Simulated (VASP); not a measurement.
# InSbTe3 (Immm) in VASP: relaxation of cell and atoms with PBE

Aim: the relaxation of cell and atoms of InSbTe3 with PBE.

Program: VASP 6.6.1. These are calculated values, not measurements. Logs are shortened: lines on timing, memory, paths and dates and some standing lists are left out, and cuts for length are marked.

## (1) The cell of the first run

The structure is orthorhombic, space group Immm (No. 71). Conventional cell: a = 5.802 Å, b = 6.227 Å, c = 9.689 Å, α = 90.00°, β = 90.00°, γ = 90.00°. In (site symmetry mmm) has 6 Te at 2.90 to 3.44 Å within 3.8 Å. Within 4.3 Å of Sb (site symmetry mmm) lie 6 Te at 3.11 to 3.25 Å and 4 In at 4.26 Å. Within 3.8 Å of Te (site symmetry mm2) lie 2 Te at 2.92 to 3.39 Å and 2 Sb at 3.25 Å and 2 In at 3.44 Å. Within 3.8 Å of Te (site symmetry mmm) lie 2 In at 2.90 Å and 2 Sb at 3.11 Å and 2 Te at 3.39 Å.

The cell was generated, and may not be a known phase.

## (2) Relaxation of cell and atoms, PBE

Input file INCAR:

```
SYSTEM = InSbTe3
PREC = Accurate
ENCUT = 600
EDIFF = 1E-6
ISMEAR = 0
SIGMA = 0.1
LREAL = .False.
LASPH = .True.
NELM = 100
ALGO = Fast
ISIF = 3
LWAVE = .False.
LCHARG = .False.
GGA = PE
IBRION = 2
NSW = 100
EDIFFG = -0.01
KPAR = 4
```

Input file KPOINTS:

```
Automatic mesh
0
Gamma
  10 10 10
  0 0 0
```

Input file POSCAR:

```
InSbTe3
1.0
   -2.9010683374      3.1135737944      4.8447356659
    2.9010683374     -3.1135737944      4.8447356659
    2.9010683374      3.1135737944     -4.8447356659
In Sb Te
1 1 3
Direct
    0.0000000000      0.0000000000      0.0000000000
    0.5000000000      0.5000000000      0.0000000000
    0.6504662824      0.1504662824      0.5000000000
    0.3495337176      0.8495337176      0.5000000000
    0.0000000000      0.5000000000      0.5000000000
```

Potentials or basis: VASP PAW PBE potentials, release 64 (In_d, Sb, Te).

Run with:

```
cat potpaw_PBE.64/In_d/POTCAR potpaw_PBE.64/Sb/POTCAR potpaw_PBE.64/Te/POTCAR > POTCAR
mpirun -np 4 vasp_std > vasp.out
```

OUTCAR:

```text
SYSTEM = InSbTe3
   PREC = Accurate
   ENCUT = 600
   EDIFF = 1E-6
   ISMEAR = 0
   LREAL = .False.
   LASPH = .True.
   NELM = 100
   ISIF = 3
   GGA = PE
   IBRION = 2
   NSW = 100
   EDIFFG = -0.01

 ion  position               nearest neighbor table
   1  0.000  0.000  0.000-   5 2.90   5 2.90   3 3.44   4 3.44   4 3.44   3 3.44
   2  0.500  0.500  0.000-   5 3.11   5 3.11   3 3.25   4 3.25   4 3.25   3 3.25
   3  0.650  0.150  0.500-   4 2.92   2 3.25   2 3.25   5 3.39   1 3.44   1 3.44
   4  0.350  0.850  0.500-   3 2.92   2 3.25   2 3.25   5 3.39   1 3.44   1 3.44
   5  0.000  0.500  0.500-   1 2.90   1 2.90   2 3.11   2 3.11   3 3.39   4 3.39

  LATTYP: Found a body centered orthorhombic cell.
 ALAT       =     5.8021366748
 B/A-ratio  =     1.0732507588
 C/A-ratio  =     1.6699832967

  Lattice vectors:

 A1 = (  -2.9010683374,   3.1135737944,   4.8447356659)
 A2 = (   2.9010683374,  -3.1135737944,   4.8447356659)
 A3 = (   2.9010683374,   3.1135737944,  -4.8447356659)

Analysis of symmetry for initial positions (statically):
=====================================================================
 Subroutine PRICEL returns:
 Original cell was already a primitive cell.

 Routine SETGRP: Setting up the symmetry group for a
 body centered orthorhombic supercell.

 Subroutine GETGRP returns: Found  8 space group operations
 (whereof  8 operations were pure point group operations)
 out of a pool of  8 trial point group operations.

The static configuration has the point symmetry D_2h.

Analysis of symmetry for dynamics (positions and initial velocities):
=====================================================================
 Subroutine PRICEL returns:
 Original cell was already a primitive cell.

 Routine SETGRP: Setting up the symmetry group for a
 body centered orthorhombic supercell.

 Subroutine GETGRP returns: Found  8 space group operations
 (whereof  8 operations were pure point group operations)
 out of a pool of  8 trial point group operations.

The dynamic configuration has the point symmetry D_2h.

 Subroutine INISYM returns: Found  8 space group operations
 (whereof  8 operations are pure point group operations),
 and found     1 'primitive' translations

----------------------------------------------------------------------------------------

                                     Primitive cell

  volume of cell :     175.0440

  direct lattice vectors                    reciprocal lattice vectors
    -2.901068337  3.113573794  4.844735666     0.000000000  0.160587169  0.103204805
     2.901068337 -3.113573794  4.844735666     0.172350301  0.000000000  0.103204805
     2.901068337  3.113573794 -4.844735666     0.172350301  0.160587169  0.000000000

  length of vectors
     6.448410885  6.448410885  6.448410885     0.190891253  0.200887675  0.235569236

  position of ions in fractional coordinates (direct lattice)
     0.000000000  0.000000000  0.000000000
     0.500000000  0.500000000  0.000000000
     0.650466282  0.150466282  0.500000000
     0.349533718  0.849533718  0.500000000
     0.000000000  0.500000000  0.500000000

  ion indices of the primitive-cell ions
   primitive index   ion index
                 1           1
                 2           2
                 3           3
                 4           4
                 5           5

----------------------------------------------------------------------------------------

 KPOINTS: Automatic mesh

Automatic generation of k-mesh.
 Grid dimensions read from file:
 generate k-points for:   10   10   10

 Generating k-lattice:

  Cartesian coordinates                     Fractional coordinates (reciprocal lattice)
     0.000000000  0.016058717  0.010320481     0.100000000 -0.000000000  0.000000000
     0.017235030  0.000000000  0.010320481     0.000000000  0.100000000 -0.000000000
     0.017235030  0.016058717  0.000000000     0.000000000 -0.000000000  0.100000000

  Length of vectors
     0.019089125  0.020088767  0.023556924

  Shift w.r.t. Gamma in fractional coordinates (k-lattice)
     0.000000000  0.000000000  0.000000000

 Subroutine IBZKPT returns following result:
 ===========================================

 Found    171 irreducible k-points:

 Following reciprocal coordinates:
            Coordinates               Weight
  0.000000  0.000000  0.000000      1.000000
  0.100000 -0.000000  0.000000      4.000000
  0.200000 -0.000000  0.000000      4.000000
  0.300000 -0.000000  0.000000      4.000000
  0.400000  0.000000  0.000000      4.000000
  0.500000 -0.000000  0.000000      2.000000
[... 16 lines left out ...]
 -0.400000  0.200000 -0.000000      8.000000
 -0.300000  0.200000 -0.000000      8.000000
 [... further k-points ...]
   k-points           NKPTS =    171   k-points in BZ     NKDIM =    171   number of bands    NBANDS=     22
   number of dos      NEDOS =    301   number of ions     NIONS =      5
   total plane-waves  NPLWV = 157464
   dimension x,y,z NGX =    54 NGY =   54 NGZ =   54
   dimension x,y,z NGXF=   108 NGYF=  108 NGZF=  108
   ions per type =               1   1   3
   NGX,Y,Z   is equivalent  to a cutoff of  13.92, 13.92, 13.92 a.u.
   NGXF,Y,Z  is equivalent  to a cutoff of  27.84, 27.84, 27.84 a.u.
 SYSTEM =  InSbTe3
   PREC   = accura    normal or accurate (medium, high low for compatibility)
   ISTART =      0    job   : 0-new  1-cont  2-samecut
   ICHARG =      2    charge: 1-file 2-atom 10-const
   ISPIN  =      1    spin polarized calculation?
   LNONCOLLINEAR =      F non collinear calculations
   LSORBIT =      F    spin-orbit coupling
   LASPH  =      T    aspherical Exc in radial PAW
   ENCUT  =  600.0 eV  44.10 Ry    6.64 a.u.  12.88 12.88 12.88*2*pi/ulx,y,z
   NELM   =    100;   NELMIN=  2; NELMDL= -5     # of ELM steps
   EDIFF  = 0.1E-05   stopping-criterion for ELM
   LREAL  =      F    real-space projection
   EDIFFG = -.1E-01   stopping-criterion for IOM
   NSW    =    100    number of steps for IOM
   IBRION =      2    ionic relax: 0-MD 1-quasi-New 2-CG
   NFREE  =      1    steps in history (QN), initial steepest desc. (CG)
   ISIF   =      3    stress and relaxation
   ISYM   =      2    0-nonsym 1-usesym 2-fastsym
   POTIM  = 0.5000    time-step for ionic-motion
   TEBEG  =    0.0;   TEEND  =   0.0 temperature during run
   PSTRESS=    0.0 pullay stress
   NELECT =      36.0000    total number of electrons
   NUPDOWN=      -1.0000    fix difference up-down
   EMIN   =  10.00;   EMAX   =-10.00  energy-range for DOS
   EFERMI =   0.00;   METHOD = LEGACY
   ISMEAR =     0;   SIGMA  =   0.10  broadening in eV -4-tet -1-fermi 0-gaus
   EFERMI_NEDOS =   21; number of points for ismear=-14 and -15
   IALGO  =     68    algorithm
   IMIX   =      4    mixing-type and parameters
     AMIX     =   0.40;   BMIX     =  1.00
     AMIX_MAG =   1.60;   BMIX_MAG =  1.00
  volume/ion in A,a.u.               =      35.01       236.25
  Fermi-wavevector in a.u.,A,eV,Ry     =   0.966333  1.826104 12.705101  0.933799
  Thomas-Fermi vector in A             =   2.096125
   LORBIT       =      0    0 simple, 1 ext, 2 COOP (PROOUT), +10 PAW based schemes
   GGA     = PE    functional components
   LHFCALC =     F    Hartree Fock is set to
   AEXX    =    0.0000 exact exchange contribution
   IVDW    =     0    specifies the selected vdW correction
   LEPSILON=     F    determine dielectric tensor
   LRPA    =     F    only Hartree local field effects (RPA)
 conjugate gradient relaxation of ions
 non-spin polarized calculation
 RMM-DIIS sequential band-by-band and
 Gauss-broadening in eV      SIGMA  =   0.10
  energy-cutoff  :      600.00
  volume of cell :      175.04
 maximum number of plane-waves:      5880
 NGX is ok and might be reduce to    54

--------------------------------------- Ionic step        1  -------------------------------------------

 number of electron      36.0000004 magnetization

 Free energy of the ion-electron system (eV)
  ---------------------------------------------------
  ext. energy  EPLUGINS =         0.00000000
  ---------------------------------------------------
  free energy    TOTEN  =       -16.01852744 eV

  energy without entropy =      -16.00839884  energy(sigma->0) =      -16.01346314

------------------------ aborting loop because EDIFF is reached ----------------------------------------

  FORCE on cell =-STRESS in cart. coord.  units (eV):
  Direction    XX          YY          ZZ          XY          YZ          ZX
  --------------------------------------------------------------------------------------
  -------------------------------------------------------------------------------------
  Total        0.3589848     -1.2534595      0.4733599     -0.0000000      0.0000000      0.0000000
  in kB        3.2857873    -11.4729123      4.3326624     -0.0000000      0.0000000      0.0000000
  external PRESSURE =      -1.2848209 kB  Pullay stress =       0.0000000 kB
[... 297 lines left out ...]
  energy  without entropy=      -16.0209462485  energy(sigma->0) =      -16.02709207

--------------------------------------- Ionic step        9  -------------------------------------------

 number of electron      36.0000002 magnetization

 Free energy of the ion-electron system (eV)
  ---------------------------------------------------
  ext. energy  EPLUGINS =         0.00000000
  ---------------------------------------------------
  free energy    TOTEN  =       -16.03338972 eV

  energy without entropy =      -16.02129215  energy(sigma->0) =      -16.02734093

 E-fermi :   5.2740     XC(G=0):  -8.8317

 val. band max:        5.2635737468   @ k =  -0.0000   0.4000   0.0000
 cond. band min:       5.2754625662   @ k =  -0.4000   0.5000   0.4000
 fundamental gap:      0.0118888194
 Fermi energy:         5.2739722778

 k-point     1 :       0.0000    0.0000    0.0000
  band No.  band energies     occupation
      1      -9.3104      2.00000
      2      -9.1917      2.00000
      3      -9.1724      2.00000
      4      -9.1647      2.00000
      5      -9.1482      2.00000
      6      -7.4489      2.00000
[... 574 lines left out ...]
      6      -7.1606      2.00000
[... 14 lines left out ...]
     21       7.2263      0.00000
     22       7.7780      0.00000

 [... further k-points ...]

------------------------ aborting loop because EDIFF is reached ----------------------------------------

  FORCE on cell =-STRESS in cart. coord.  units (eV):
  Direction    XX          YY          ZZ          XY          YZ          ZX
  --------------------------------------------------------------------------------------
  -------------------------------------------------------------------------------------
  Total       -0.0080112      0.0193233     -0.0023175      0.0000000      0.0000000      0.0000000
  in kB       -0.0731556      0.1764539     -0.0211623      0.0000000      0.0000000      0.0000000
  external PRESSURE =       0.0273787 kB  Pullay stress =       0.0000000 kB
[... 20 lines left out ...]
  FREE ENERGIE OF THE ION-ELECTRON SYSTEM (eV)
  ---------------------------------------------------
  free  energy   TOTEN  =       -16.0333897202 eV

  energy  without entropy=      -16.0212921492  energy(sigma->0) =      -16.02734093

 reached required accuracy - stopping structural energy minimisation
```

It took 49 min on 4 MPI ranks of Oxide Virtual Turin-like, shared host; peak memory 1.1 GiB.

What came out:

| Quantity | Value |
| --- | --- |
| Free energy | -16.0334 eV |
| Relaxed volume | 35.09 Å³/atom |
| Relaxed cell | a = 6.475 Å, b = 6.475 Å, c = 6.475 Å, α = 126.33°, β = 123.54°, γ = 81.67° |
| Space group after relaxing (to 0.1 Å) | Immm (No. 71) |
| Energy gained by relaxing | 3.0 meV/atom |
| Ionic steps | 9 |
| Pressure after relaxing | 0.0 GPa |
| Band gap on the k mesh | zero (bands 18 and 19 overlap by 1.05 eV) |

Step by step:
| step | energy change (eV) | largest force (eV/Å) | pressure (GPa) | volume (Å³) |
| --- | --- | --- | --- | --- |
| 1 | 0.0000 | 0.0277 | -0.13 | 175.04 |
| 2 | -0.0116 | 0.0919 | -0.04 | 174.32 |
| 3 | -0.0123 | 0.1086 | 0.00 | 174.10 |
| 4 | -0.0135 | 0.0579 | 0.06 | 174.06 |
| 5 | -0.0137 | 0.0279 | 0.09 | 174.03 |
| 6 | -0.0142 | 0.0287 | 0.01 | 174.60 |
| 7 | -0.0144 | 0.0297 | -0.09 | 175.36 |
| 8 | -0.0147 | 0.0164 | -0.05 | 175.40 |
| 9 | -0.0149 | 0.0007 | 0.00 | 175.45 |

Final structure:
```xyz
5
Lattice="-2.9228 3.0631 4.8993 2.9228 -3.0631 4.8993 2.9228 3.0631 -4.8993" Properties=species:S:1:pos:R:3 pbc="T T T"
In    0.0000    0.0000    0.0000
Sb    0.0000    0.0000    4.8993
Te    0.0000    3.0631    1.4470
Te    2.9228    0.0000    3.4523
Te    2.9228    0.0000    0.0000
```

Caveat: spin-orbit coupling is left out, which moves the levels of the heavy elements.
